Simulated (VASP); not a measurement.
# Cd (P6_3/mmc) in VASP: further runs

Cd is run at these levels: LDA; tasks: single point, relaxation of cell and atoms.

All numbers are computed with VASP 6.6.1; they aren't measurements. Logs are shortened: lines on timing, memory, paths and dates and some standing lists are left out, and cuts for length are marked.

### Step 1. The cell of the first run

It takes space group P6_3/mmc (No. 194, hexagonal). Conventional cell: a = 2.912 Å, b = 2.912 Å, c = 5.456 Å, α = 90.00°, β = 90.00°, γ = 120.00°. Within 3.8 Å of Cd (site symmetry -6m2) lie 12 Cd at 2.91 to 3.20 Å.

### Step 2. Single point, LDA

The input, INCAR:

```
ALGO = Normal
EDIFF = 1E-7
ENCUT = 520
ISIF = 2
ISMEAR = 1
LASPH = True
LCHARG = True
LELF = True
LREAL = False
LVHAR = True
LWAVE = False
NBANDS = 19
NELM = 100
PREC = Accurate
SIGMA = 0.1
```

The input, KPOINTS:

```
k-points
0
Gamma
  17 17 8
```

The input, POSCAR:

```
Cd
1.0
    2.9118861130      0.0000000000      0.0000000000
   -1.4559430565      2.5217673468      0.0000000000
    0.0000000000      0.0000000000      5.4556676615
Cd
2
Direct
    0.3333333333      0.6666666667      0.2500000000
    0.6666666667      0.3333333333      0.7500000000
```

Potentials or basis: VASP PAW LDA potentials, release 64 (Cd).

Command:

```console
$ cat potpaw_LDA.64/Cd/POTCAR > POTCAR
$ mpirun -np 1 vasp_std > vasp.out
```

OUTCAR:

```text
EDIFF = 1E-7
   ENCUT = 520
   ISIF = 2
   ISMEAR = 1
   LASPH = True
   LREAL = False
   NELM = 100
   PREC = Accurate

 ion  position               nearest neighbor table
   1  0.333  0.667  0.250-   2 3.20   2 3.20   2 3.20   2 3.20   2 3.20   2 3.20
   2  0.667  0.333  0.750-   1 3.20   1 3.20   1 3.20   1 3.20   1 3.20   1 3.20

  LATTYP: Found a hexagonal cell.
 ALAT       =     2.9118861130
 C/A-ratio  =     1.8735855215

  Lattice vectors:

 A1 = (   2.9118861130,   0.0000000000,   0.0000000000)
 A2 = (  -1.4559430565,   2.5217673468,   0.0000000000)
 A3 = (   0.0000000000,   0.0000000000,   5.4556676615)

Analysis of symmetry for initial positions (statically):
=====================================================================
 Subroutine PRICEL returns:
 Original cell was already a primitive cell.

 Routine SETGRP: Setting up the symmetry group for a
 hexagonal supercell.

 Subroutine GETGRP returns: Found 24 space group operations
 (whereof 12 operations were pure point group operations)
 out of a pool of 24 trial point group operations.

The static configuration has the point symmetry D_3d.
 The point group associated with its full space group is D_6h.

Analysis of symmetry for dynamics (positions and initial velocities):
=====================================================================
 Subroutine PRICEL returns:
 Original cell was already a primitive cell.

 Routine SETGRP: Setting up the symmetry group for a
 hexagonal supercell.

 Subroutine GETGRP returns: Found 24 space group operations
 (whereof 12 operations were pure point group operations)
 out of a pool of 24 trial point group operations.

The dynamic configuration has the point symmetry D_3d.
 The point group associated with its full space group is D_6h.

 Subroutine INISYM returns: Found 24 space group operations
 (whereof 12 operations are pure point group operations),
 and found     1 'primitive' translations

----------------------------------------------------------------------------------------

                                     Primitive cell

  volume of cell :      40.0615

  direct lattice vectors                    reciprocal lattice vectors
     2.911886113  0.000000000  0.000000000     0.343420024  0.198273644  0.000000000
[... 75 lines left out ...]
   NGXF,Y,Z  is equivalent  to a cutoff of  27.40, 27.40, 25.60 a.u.
 SYSTEM =  unknown system
   PREC   = accura    normal or accurate (medium, high low for compatibility)
   ISTART =      0    job   : 0-new  1-cont  2-samecut
   ICHARG =      2    charge: 1-file 2-atom 10-const
   ISPIN  =      1    spin polarized calculation?
   LNONCOLLINEAR =      F non collinear calculations
   LSORBIT =      F    spin-orbit coupling
   LASPH  =      T    aspherical Exc in radial PAW
   ENCUT  =  520.0 eV  38.22 Ry    6.18 a.u.   5.41  5.41 10.14*2*pi/ulx,y,z
   NELM   =    100;   NELMIN=  2; NELMDL= -5     # of ELM steps
   EDIFF  = 0.1E-06   stopping-criterion for ELM
   LREAL  =      F    real-space projection
   EDIFFG = 0.1E-05   stopping-criterion for IOM
   NSW    =      0    number of steps for IOM
   IBRION =     -1    ionic relax: 0-MD 1-quasi-New 2-CG
   NFREE  =      0    steps in history (QN), initial steepest desc. (CG)
   ISIF   =      2    stress and relaxation
   ISYM   =      2    0-nonsym 1-usesym 2-fastsym
   POTIM  = 0.5000    time-step for ionic-motion
   TEBEG  =    0.0;   TEEND  =   0.0 temperature during run
   PSTRESS=    0.0 pullay stress
   NELECT =      24.0000    total number of electrons
   NUPDOWN=      -1.0000    fix difference up-down
   EMIN   =  10.00;   EMAX   =-10.00  energy-range for DOS
   EFERMI =   0.00;   METHOD = LEGACY
   ISMEAR =     1;   SIGMA  =   0.10  broadening in eV -4-tet -1-fermi 0-gaus
   EFERMI_NEDOS =   21; number of points for ismear=-14 and -15
   IALGO  =     38    algorithm
   IMIX   =      4    mixing-type and parameters
     AMIX     =   0.40;   BMIX     =  1.00
     AMIX_MAG =   1.60;   BMIX_MAG =  1.00
  volume/ion in A,a.u.               =      20.03       135.17
  Fermi-wavevector in a.u.,A,eV,Ry     =   1.380075  2.607964 25.913766  1.904608
  Thomas-Fermi vector in A             =   2.504986
   LORBIT       =      0    0 simple, 1 ext, 2 COOP (PROOUT), +10 PAW based schemes
   GGA     = CA    functional components
   LHFCALC =     F    Hartree Fock is set to
   AEXX    =    0.0000 exact exchange contribution
   IVDW    =     0    specifies the selected vdW correction
   LEPSILON=     F    determine dielectric tensor
   LRPA    =     F    only Hartree local field effects (RPA)
 non-spin polarized calculation
 Methfessel and Paxton  Order N= 1 SIGMA  =   0.10
  energy-cutoff  :      520.00
  volume of cell :       40.06
 maximum number of plane-waves:      1107
 NGX is ok and might be reduce to    24

 number of electron      24.0000012 magnetization

 Free energy of the ion-electron system (eV)
  ---------------------------------------------------
  ext. energy  EPLUGINS =         0.00000000
  ---------------------------------------------------
  free energy    TOTEN  =        -3.03458437 eV

  energy without entropy =       -3.03458072  energy(sigma->0) =       -3.03458316

 E-fermi :   3.3113     XC(G=0): -11.7731

 val. band max:        3.2552372824   @ k =   0.4118  -0.0000   0.0000
 cond. band min:       3.3225078173   @ k =   0.3529   0.2353   0.3750
 fundamental gap:      0.0672705349
 Fermi energy:         3.3112628467

 k-point     1 :       0.0000    0.0000    0.0000
  band No.  band energies     occupation
      1      -6.8927      2.00000
      2      -6.5936      2.00000
      3      -6.1101      2.00000
      4      -6.1101      2.00000
      5      -6.0917      2.00000
      6      -6.0464      2.00000
[... 505 lines left out ...]
      6      -5.9349      2.00000
[... 11 lines left out ...]
     18      14.6520      0.00000
     19      15.2023      0.00000

 [... further k-points ...]
[... 5 lines left out ...]
  --------------------------------------------------------------------------------------
  -------------------------------------------------------------------------------------
  Total        0.2054080      0.2054080      0.1071442      0.0000000     -0.0000000      0.0000000
  in kB        8.2148704      8.2148704      4.2850101      0.0000000     -0.0000000      0.0000000
  external PRESSURE =       6.9049170 kB  Pullay stress =       0.0000000 kB

 VOLUME and BASIS-vectors are now :
 -----------------------------------------------------------------------------
  energy-cutoff  :      520.00
  volume of cell :       40.06
      direct lattice vectors                 reciprocal lattice vectors
     2.911886113  0.000000000  0.000000000     0.343420024  0.198273644  0.000000000
    -1.455943056  2.521767347  0.000000000     0.000000000  0.396547287  0.000000000
     0.000000000  0.000000000  5.455667661     0.000000000  0.000000000  0.183295622

 POSITION                                       TOTAL-FORCE (eV/Angst)
 -----------------------------------------------------------------------------------
     -0.00000      1.68118      1.36392        -0.000000      0.000000      0.000000
      1.45594      0.84059      4.09175         0.000000     -0.000000      0.000000
 -----------------------------------------------------------------------------------
    total drift:                               -0.000000      0.000000      0.000000

  FREE ENERGIE OF THE ION-ELECTRON SYSTEM (eV)
  ---------------------------------------------------
  free  energy   TOTEN  =        -3.0345843743 eV

  energy  without entropy=       -3.0345807184  energy(sigma->0) =       -3.03458316
```

OSZICAR:

```text
N       E                     dE             d eps       ncg     rms          rms(c)
DAV:   1     0.182860978377E+03    0.18286E+03   -0.13213E+04  6278   0.129E+03
DAV:   2     0.945622277791E+00   -0.18192E+03   -0.17472E+03  6507   0.342E+02
DAV:   3    -0.320222976652E+01   -0.41479E+01   -0.41397E+01  7109   0.593E+01
DAV:   4    -0.321021880428E+01   -0.79890E-02   -0.79885E-02  6902   0.249E+00
DAV:   5    -0.321024413770E+01   -0.25333E-04   -0.25333E-04  6907   0.137E-01    0.556E+00
DAV:   6    -0.305458504952E+01    0.15566E+00   -0.32198E-01  6902   0.722E+00    0.424E+00
DAV:   7    -0.303699889898E+01    0.17586E-01   -0.32540E-02  7025   0.167E+00    0.183E+00
DAV:   8    -0.303456892259E+01    0.24300E-02   -0.42757E-03  6656   0.847E-01    0.952E-02
DAV:   9    -0.303457755007E+01   -0.86275E-05   -0.17121E-05  7147   0.464E-02    0.386E-02
DAV:  10    -0.303458439402E+01   -0.68440E-05   -0.55594E-06  6833   0.258E-02    0.288E-03
DAV:  11    -0.303458437428E+01    0.19738E-07   -0.10888E-07  5341   0.345E-03
   1 F= -.30345844E+01 E0= -.30345832E+01  d E =-.365586E-05
```

stdout:

```text
POSCAR found type information on POSCAR Cd
 POSCAR found :  1 types and       2 ions
 scaLAPACK will be used
 LDA part: xc-table for (Slater(with rela. corr.)+CA(PZ))
 , standard interpolation
 POSCAR, INCAR and KPOINTS ok, starting setup
 FFT: planning ... GRIDC
 FFT: planning ... GRID_SOFT
 FFT: planning ... GRID
 WAVECAR not read
 entering main loop
```

Wall time 67 s (1 thread of Oxide Virtual Turin-like, shared host); peak memory 0.19 GiB.

Results:

```yaml
Free_energy: -3.0346 eV
Pressure: 0.7 GPa
Band_gap_on_the_k_mesh: zero (bands 12 and 13 overlap by 4.33 eV)
```

Stress tensor (GPa, compression positive):
```
0.82 0.00 0.00
0.00 0.82 0.00
0.00 0.00 0.43
```

Levels at points of the mesh, in eV from the Fermi level:
```
           k point  band 10  band 11  band 12  band 13  band 14  band 15
(0.00, 0.00, 0.00)    -8.50    -8.50    -3.38    -2.95    11.13    14.79
(0.00, 0.00, 0.50)    -8.64    -7.82    -7.82     4.02     4.02    15.12
```

### Step 3. Relaxation of cell and atoms, LDA

This run uses another cell than the first one, of 21.59 Å³/atom.

The input, INCAR:

```
SYSTEM = Cd
PREC = Accurate
ENCUT = 600
EDIFF = 1E-6
ISMEAR = 1
SIGMA = 0.1
LREAL = .FALSE.
LASPH = .TRUE.
NELM = 60
ALGO = Normal
ISIF = 3
LWAVE = .FALSE.
LCHARG = .FALSE.
IBRION = 2
NSW = 80
EDIFFG = -0.02
```

The input, KPOINTS:

```
Automatic mesh
0
G
  17 17 8
  0 0 0
```

The input, POSCAR:

```
Cd
1.0
    2.9788700000      0.0000000000      0.0000000000
   -1.4894350000      2.5797770900      0.0000000000
    0.0000000000      0.0000000000      5.6176500000
Cd
2
Direct
    0.3333333333      0.6666666667      0.2500000000
    0.6666666667      0.3333333333      0.7500000000
```

Potentials or basis: VASP PAW LDA potentials, release 64 (Cd).

Command:

```console
$ cat potpaw_LDA.64/Cd/POTCAR > POTCAR
$ mpirun -np 1 vasp_std > vasp.out
```

It took 5.1 min on 1 thread of Oxide Virtual Turin-like, shared host; peak memory 0.22 GiB.

It converged, with:

- Free energy: -3.0367 eV
- Relaxed volume: 20.18 Å³/atom
- Relaxed cell: a = 2.919 Å, b = 2.919 Å, c = 5.470 Å, α = 90.00°, β = 90.00°, γ = 120.00°
- Space group after relaxing (to 0.1 Å): P6_3/mmc (No. 194)
- Energy gained by relaxing: 18.7 meV/atom
- Ionic steps: 5
- Pressure after relaxing: 0.1 GPa
- Band gap on the k mesh: zero (bands 12 and 13 overlap by 4.33 eV)

Stress tensor (GPa, compression positive):
```
 0.12  0.00  0.00
 0.00  0.12  0.00
 0.00  0.00 -0.07
```

Step by step:
| step | energy change (eV) | largest force (eV/Å) | pressure (GPa) | volume (Å³) |
| --- | --- | --- | --- | --- |
| 1 | 0.0000 | 0.0000 | -3.96 | 43.17 |
| 2 | -0.0336 | 0.0000 | 1.13 | 39.92 |
| 3 | -0.0359 | 0.0000 | -0.05 | 40.52 |
| 4 | -0.0371 | 0.0000 | 0.00 | 40.42 |
| 5 | -0.0373 | 0.0000 | 0.05 | 40.36 |

Final structure:
```
Cd
1.0
     2.91893    0.00000    0.00000
    -1.45946    2.52787    0.00000
     0.00000    0.00000    5.46960
Cd
2
Direct
  0.33333 0.66667 0.25000
  0.66667 0.33333 0.75000
```

Levels at points of the mesh, in eV from the Fermi level:
| k point | band 10 | band 11 | band 12 | band 13 | band 14 | band 15 |
| --- | --- | --- | --- | --- | --- | --- |
| (0.00, 0.00, 0.00) | -8.50 | -8.50 | -3.35 | -2.96 | 11.07 | 14.76 |
| (0.00, 0.00, 0.50) | -8.63 | -7.78 | -7.78 | 3.99 | 3.99 | 15.09 |

LDA usually gives volumes a few per cent too small. Zero-point motion and thermal expansion aren't in these numbers.

The gap in the log of VASP goes by the Fermi energy; the results here count the filled bands.